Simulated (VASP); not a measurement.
Input of a VASP 6.6.1 run:

INCAR

```
PREC = Accurate ; ENCUT = 600
EDIFF = 1E-6 ; ISMEAR = 0
SIGMA = 0.2 ; LREAL = False
LASPH = True ; NELM = 120
ALGO = Normal ; ISIF = 2
LWAVE = False ; LCHARG = True
GGA = PE ; LELF = True
LVHAR = True ; NBANDS = 28
GGA_COMPAT = False
```

The input KPOINTS:

```
Automatic mesh
0
Gamma
  3 5 3
```

Contents of POSCAR:

```
BeCdS4
1.0
    4.9309937556      0.0000000000      0.1443781652
    0.0000000000      4.1458584757      0.0000000000
    0.1394697088      0.0000000000      6.2766007490
Be Cd S
1 1 4
Direct
    0.0000000000      0.0000000000      0.0000000000
    0.0000000000      0.5000000000      0.5000000000
    0.1993256189      0.0000000000      0.2980503258
    0.1999278189      0.5000000000      0.9355243486
    0.8000721811      0.5000000000      0.0644756514
    0.8006743811      0.0000000000      0.7019496742
```

Potentials or basis: VASP PAW PBE potentials, release 64 (Be, Cd, S).

Command:

```console
$ cat potpaw_PBE.64/Be/POTCAR potpaw_PBE.64/Cd/POTCAR potpaw_PBE.64/S/POTCAR > POTCAR
$ mpirun -np 1 vasp_std > vasp.out
```

(1) What does it give for the largest force?

(2) Predict the pressure.

Answers

(1) 0.122 eV/Å.

(2) 0.1 GPa.

Caveat: the k points lie up to 0.43 Å⁻¹ apart.

Timing: the PBE single point behind this (6 atoms in its input) needed 50 s (wall time) on one MPI rank of Intel Xeon 8481C. The host was shared with other jobs.
